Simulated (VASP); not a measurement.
Wanted: the native input for a VASP 6.6.1 run.

```
Task                   : single point
Functional             : r2SCAN
Potentials or basis    : VASP PAW PBE potentials, release 64 (I)
Cutoff                 : 520 eV
k mesh                 : 7 × 7 × 4
Occupations            : fermi-dirac, width 0.05 eV
Spin                   : no spin polarisation
Dipole correction      : no
Further INCAR settings : ALGO = Normal; EDIFF = 1e-07; NBANDS = 14
```

I:

```
CELL_PARAMETERS angstrom
3.07789 0.00000 0.00000
-1.53894 2.66553 0.00000
0.00000 0.00000 5.39372
ATOMIC_POSITIONS crystal
I 0.33333 0.66667 0.25000
I 0.66667 0.33333 0.75000
```

The input as run:

POSCAR

```
I
1.0
    3.0778850315      0.0000000000      0.0000000000
   -1.5389425158      2.6655266272      0.0000000000
    0.0000000000      0.0000000000      5.3937156867
I
2
Direct
    0.3333333333      0.6666666667      0.2500000000
    0.6666666667      0.3333333333      0.7500000000
```

INCAR.step1

```
ALGO = Normal
EDIFF = 1E-4
ENCUT = 520
GGA = PE
ISMEAR = -1
LASPH = T
LCHARG = F
LREAL = F
LWAVE = T
NBANDS = 14
NELM = 80
PREC = Accurate
SIGMA = 0.05
```

INCAR.step2

```
ALGO = Normal
EDIFF = 1E-7
ENCUT = 520
ISIF = 2
ISMEAR = -1
ISTART = 1
LASPH = T
LCHARG = F
LMIXTAU = T
LREAL = F
LWAVE = F
METAGGA = R2SCAN
NBANDS = 14
NELM = 80
PREC = Accurate
SIGMA = 0.05
```

KPOINTS

```
k-points
0
Gamma
  7 7 4
```

Potentials or basis: VASP PAW PBE potentials, release 64 (I).

Command:

```sh
$ cat potpaw_PBE.64/I/POTCAR > POTCAR
$ cp INCAR.step1 INCAR
$ mpirun -np 1 vasp_std > vasp.out
$ cp INCAR.step2 INCAR
$ mpirun -np 1 vasp_std > vasp.out
```

It gave:

* Pressure: 39.8 GPa
* Band gap on the k mesh: zero (bands 7 and 8 overlap by 5.20 eV)

Caveat: the cell stands under pressure; the PAW data sets were made with another functional, which shifts forces and pressure a little; spin-orbit coupling is left out, which moves the levels of the heavy elements.

Run time: 53 s on 1 thread of Intel(R) Xeon(R) Platinum 8259CL CPU @ 2.50GHz (Skylake/Cascade Lake) (shared host), peak memory 0.16 GiB.
